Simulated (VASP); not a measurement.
Here is a VASP 6.6.1 calculation.

Contents of INCAR:

```
ALGO = Normal ; EDIFF = 1E-6
ENCUT = 520 ; GGA = PE
ISIF = 2 ; ISMEAR = 0
LASPH = True ; LCHARG = True
LELF = True ; LREAL = Auto
LUSENCCL = False ; LVHAR = True
LWAVE = False ; NBANDS = 242
NELM = 80 ; PREC = Accurate
SIGMA = 0.1
```

Contents of KPOINTS:

```
Automatic mesh
0
Gamma
  3 3 2
  0 0 0.5
```

Contents of POSCAR:

```
Zr36N
1.0
    4.8491847848     -8.3990344225      0.0000000000
    4.8491847848      8.3990344225      0.0000000000
    0.0000000000      0.0000000000     10.3382398580
Zr N
36 1
Direct
    0.5555791510      0.1109581669      0.1261222662
    0.5553322609      0.1105393124      0.6248396354
    0.2190132247      0.1094176787      0.1242347251
    0.2238325056      0.1118127480      0.6246956007
    0.8905648356      0.1094087272      0.1242395873
    0.8881583720      0.1118148690      0.6245120464
    0.5556650323      0.4443085302      0.1260697269
    0.5554716113      0.4445119914      0.6247809801
    0.2231858531      0.4461589418      0.1263846999
    0.2227181451      0.4451791530      0.6246347745
    0.8889952752      0.4443843522      0.1261162688
    0.8894067409      0.4446326650      0.6248319167
    0.5538110036      0.7767845307      0.1263788635
    0.5548078230      0.7772564035      0.6246469658
    0.2232067815      0.7767640652      0.1263323939
    0.2226122377      0.7773496853      0.6247280929
    0.8905608175      0.7809700830      0.1242364328
    0.8881608544      0.7761419612      0.6247242378
    0.7774470949      0.2225174132      0.3749609690
    0.7769367778      0.2230279519      0.8732146268
    0.4451265952      0.2224185085      0.3748755063
    0.4462997785      0.2230131084      0.8732075140
    0.1119446611      0.2237328508      0.3747909073
    0.1095128317      0.2189499715      0.8751443471
    0.7775614716      0.5548689103      0.3748622668
    0.7769521673      0.5536664034      0.8732091477
    0.4447707096      0.5552142841      0.3747653668
    0.4445718714      0.5554008487      0.8735091483
    0.1108126633      0.5553509906      0.3748260176
    0.1110989569      0.5554535107      0.8735639245
    0.7762412246      0.8880314162      0.3747720117
    0.7810311570      0.8904708870      0.8751496002
    0.4446155867      0.8891355649      0.3748339127
    0.4445114735      0.8888585752      0.8735724668
    0.1119530592      0.8880249616      0.3746251860
    0.1095043120      0.8904809878      0.8751634228
    0.0000513107     -0.0000668441     -0.0003532861
```

Potentials or basis: VASP PAW PBE potentials, release 64 (Zr_sv, N).

Command:

```console
$ cat potpaw_PBE.64/Zr_sv/POTCAR potpaw_PBE.64/N/POTCAR > POTCAR
$ mpirun -np 1 vasp_std > vasp.out
```

Q: Estimate the largest force.

A: 0.013 eV/Å.

Q: Estimate the pressure.

A: 0.4 GPa.

Forces in eV/Å, atoms in the order of the input:
```
Zr   0.002  0.000 -0.003
Zr   0.005  0.000 -0.003
Zr   0.005 -0.002  0.009
Zr  -0.003  0.002 -0.001
Zr   0.000  0.004  0.010
Zr   0.000 -0.002  0.012
Zr   0.000  0.001 -0.003
Zr   0.000  0.000 -0.001
Zr  -0.001 -0.002  0.000
Zr  -0.008 -0.004  0.002
Zr  -0.002  0.000 -0.003
Zr  -0.005  0.000 -0.003
Zr   0.001 -0.002  0.000
Zr   0.007 -0.004  0.002
Zr   0.000  0.005  0.002
Zr   0.000  0.007 -0.002
Zr  -0.005 -0.002  0.009
Zr   0.003  0.002 -0.003
Zr   0.000 -0.003 -0.005
Zr   0.000  0.001 -0.003
Zr   0.000  0.001  0.000
Zr  -0.001  0.002 -0.002
Zr  -0.003 -0.003 -0.003
Zr   0.002  0.001 -0.008
Zr   0.000  0.001  0.001
Zr   0.001  0.002 -0.002
Zr   0.000  0.006  0.001
Zr   0.000  0.006  0.003
Zr   0.000 -0.003  0.001
Zr   0.004 -0.004  0.001
Zr   0.003 -0.003 -0.002
Zr  -0.003  0.001 -0.008
Zr   0.000 -0.003  0.001
Zr  -0.004 -0.004  0.000
Zr   0.000  0.005  0.008
Zr   0.000 -0.009 -0.009
N    0.000  0.002  0.004
```

Caveat: the cell differs from its parent crystal (with an interstitial atom, then relaxed in part).

The PBE single point behind this (37 atoms in its input) took 7.6 min on one NVIDIA H100 GPU, with one MPI rank of Intel Xeon Platinum 8481C (Sapphire Rapids). The host and GPU were shared with other jobs, which can slow a run.
